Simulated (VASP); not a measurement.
Here is a VASP 6.6.1 calculation.

File INCAR:

```
PREC = Accurate
ENCUT = 520
EDIFF = 1E-6
ISMEAR = -1
SIGMA = 0.08
LREAL = F
LASPH = T
NELM = 80
ALGO = Normal
ISIF = 2
LWAVE = F
LCHARG = F
GGA = PE
NBANDS = 12
```

KPOINTS

```
regular mesh
0
Gamma
  21 21 21
```

POSCAR

```
Cr
1.0
   -1.2940119024      1.2940119024      1.2940119024
    1.2940119024     -1.2940119024      1.2940119024
    1.2940119024      1.2940119024     -1.2940119024
Cr
1
Direct
    0.0000000000      0.0000000000      0.0000000000
```

Potentials or basis: VASP PAW PBE potentials, release 64 (Cr_pv).

Command:

```bash
$ cat potpaw_PBE.64/Cr_pv/POTCAR > POTCAR
$ mpirun -np 1 vasp_std > vasp.out
```

(1) What does it give for the band gap on the k mesh?

(2) Predict the pressure.

Results:

(1) zero (band 6 reaches 19.17 eV, above the bottom of band 7 at 14.26 eV).

(2) 134.7 GPa.

Caveat: the run has no spin polarisation.

Timing: the PBE single point behind this took 25 s (wall time) on one MPI rank of Intel Xeon Platinum 8259CL (Skylake/Cascade Lake). The host was shared with other jobs.
